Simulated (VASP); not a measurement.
Set up this calculation in VASP 6.6.1, as the native input.

```yaml
Task: single point
Functional: PBE
Potentials_or_basis: VASP PAW PBE potentials, release 64 (Ti_sv, H)
Cutoff: 520 eV
k_mesh: 2 × 2 × 2
Occupations: methfessel-paxton, width 0.1 eV
Spin: no spin polarisation
Dipole_correction: no
Further_INCAR_settings: LREAL = Auto; ALGO = Normal; EDIFF = 1e-07; NBANDS = 240
```

The structure of Ti36H (a cell with a defect) lies in POSCAR:

```
Ti36H
1.0
    8.8180724700      0.0000000900      0.0000000000
   -4.4090363100      7.6366747300      0.0000000000
    0.0000000000      0.0000000000      9.2970418600
Ti H
36 1
Direct
    0.1052309580      0.2189176547      0.1249907641
    0.2181531161      0.1036134565      0.3748188814
    0.1123314041      0.2222399772      0.6251195636
    0.2228444981      0.1110897280      0.8754733851
    0.1104047106      0.5563142751      0.1242782402
    0.2199104132      0.4466302894      0.3746110586
    0.1101565665      0.5544900862      0.6256557162
    0.2221395898      0.4441372860      0.8750876151
    0.1104757667      0.8859109979      0.1236474363
    0.2216161197      0.7772041326      0.3769071357
    0.1105398640      0.8877662656      0.6265515355
    0.2224306009      0.7766329296      0.8752235335
    0.4474984634      0.2199819464      0.1257006242
    0.5565825529      0.1099022673      0.3759263302
    0.4437150704      0.2215870121      0.6244405094
    0.5554152558      0.1109165974      0.8739421808
    0.4479254644      0.5616219300      0.1246729779
    0.5611611795      0.4478148807      0.3753754824
    0.4440958184      0.5557226745      0.6251205339
    0.5546502538      0.4434361232      0.8745405653
    0.4449359427      0.8891177886      0.1231145677
    0.5563600923      0.7796557809      0.3757478196
    0.4447690157      0.8887850141      0.6241797311
    0.5569249652      0.7789663683      0.8738347902
    0.7775052994      0.2207604999      0.1233529066
    0.8874648495      0.1108599661      0.3767259455
    0.7775864761      0.2225659932      0.6245635525
    0.8881753875      0.1102459022      0.8734116753
    0.7788781250      0.5559055596      0.1237253424
    0.8885242983      0.4447849160      0.3763407188
    0.7787793391      0.5556843479      0.6265218383
    0.8890875939      0.4440696242      0.8761416488
    0.7781647726      0.8899553838      0.1239733368
    0.8896637347      0.7767329016      0.3763720276
    0.7780015835      0.8881097811      0.6237317905
    0.8884112564      0.7777940349      0.8759528313
    0.3334515216      0.3332766739      0.2499059477
```

The input as run:

INCAR

```
  PREC = Accurate
  ENCUT = 520
  EDIFF = 1E-7
  ISMEAR = 1
  SIGMA = 0.1
  LREAL = Auto
  LASPH = True
  NELM = 100
  ALGO = Normal
  ISIF = 2
  LWAVE = False
  LCHARG = True
  GGA = PE
  LELF = True
  LVHAR = True
  NBANDS = 240
  LUSENCCL = False
```

KPOINTS

```
regular mesh
0
Gamma
  2 2 2
```

Potentials or basis: VASP PAW PBE potentials, release 64 (Ti_sv, H).

Launch:

```sh
$ cat potpaw_PBE.64/Ti_sv/POTCAR potpaw_PBE.64/H/POTCAR > POTCAR
$ mpirun -np 1 vasp_std > vasp.out
```

Results of the run:

The pressure is 0.0 GPa, the largest force is 0.022 eV/Å and the band gap on the k mesh is zero (an odd number of electrons rules out a gap without spin polarisation).

Caveat: the k points lie up to 0.41 Å⁻¹ apart, too coarse for converged energies and pressures of a metal.

Run time: 8.8 min on 1 × NVIDIA H100 80GB with 1 thread of AMD EPYC 7R13 Processor (Zen 3), on a shared host, peak memory 2 GiB.
